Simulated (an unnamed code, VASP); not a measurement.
# Ni in VASP and in the unnamed code

```xyz
4
Lattice="3.1134 0.0000 0.0000 -1.5567 2.6963 0.0000 0.0000 0.0000 5.1371" Properties=species:S:1:pos:R:3 pbc="T T T"
Ni    0.0000    1.7975    2.2475
Ni    1.5567    0.8988    4.8161
Ni    1.5567    0.8988    2.8896
Ni    0.0000    1.7975    0.3211
```

Alike in both runs: task relaxation of cell and atoms; functional PBE; k mesh 6 × 6 × 4; occupations gaussian, width 0.1 eV; collinear spin.

|  | VASP | unnamed code |
| --- | --- | --- |
| version | VASP 6.6.1 | unnamed code |
| potentials or method | VASP PAW PBE potentials, release 64 (Ni) | scalar-relativistic, plane waves, PAW |
| plane-wave cutoff (eV) | 600 | 420 |
| valence electrons in the cell | 40 | 72 |

VASP gave:

| Quantity | Value |
| --- | --- |
| gap on the k mesh at the Fermi level, each at its own relaxed structure (eV) | none |
| net moment per atom (μB) | 0.65 |
| size of the moment on the site where the two differ most (μB) | 0.66 |
| relaxed volume (Å³/atom) | 15.21 |
| relaxed length of the cell vector where the two differ most in proportion (Å) | 3.899 |

Task: What did the unnamed code give for the same quantities?

Result: gap on the k mesh at the Fermi level, each at its own relaxed structure (eV): none; net moment per atom (μB): 0.65; size of the moment on the site where the two differ most (μB): 0.68; relaxed volume (Å³/atom): 15.25; relaxed length of the cell vector where the two differ most in proportion (Å): 3.903.

Site moments also hang on the region over which each program counts them. A gap of «none» marks a metal or a gap that the smearing closes. VASP's potentials hold 40 valence electrons a cell and the unnamed code's 72, so a difference there can come from the potentials and not from the codes. The unnamed code's warnings: cell relax basis refresh.

The k mesh is coarse, so the values compare programs but aren't converged. Noted on VASP's run: the volume moved by over 15 %.
